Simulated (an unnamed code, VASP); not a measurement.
## Two plane-wave programs on CsCl

```
Cs Cl
1.0
     4.13683    0.00000    0.00000
     0.00000    4.13683    0.00000
     0.00000    0.00000    4.13683
Cs Cl
1 1
Direct
  0.00000 0.00000 0.00000
  0.50000 0.50000 0.50000
```

Alike in both runs: task single point; functional r2SCANh; k mesh 4 × 4 × 4; no spin polarisation.

```csv
,VASP,unnamed code
version,VASP 6.6.1,unnamed code
potentials or method,"VASP PAW PBE potentials, release 64 (Cs_sv, Cl)","plane waves, PAW"
plane-wave cutoff (eV),440,500
occupations,"gaussian, width 0.01 eV",fixed
valence electrons in the cell,16,16
```

The unnamed code gave:

* gap on the k mesh at the Fermi level (eV): 6.64
* pressure (GPa): 0.0

**Question.** What did VASP give for the same quantities?

**Answer.** gap on the k mesh at the Fermi level (eV): 6.64; pressure (GPa): -0.1.

VASP's potentials were made for PBE, not for r2SCANh. The unnamed code's warnings: stress exchange threshold loose, stress scf threshold loose.

Neither program's run includes spin-orbit coupling.

How long it took:

|  | VASP | unnamed code |
| --- | --- | --- |
| wall time | not given | 156 s |
| run on | 1 core | 2 threads |
| processor | Intel Xeon 8259CL | AMD EPYC 7R13 (Zen 3) |
| GPUs | none | 1 NVIDIA H100 GPU |
| launch command | `mpirun -np 1 vasp_std > vasp.out` | not recorded |

Each time is that of a single run on a host shared with other jobs, which can slow it. A time includes anything else that the run computed. The unnamed code was a development build. These times show the scale of the cost.
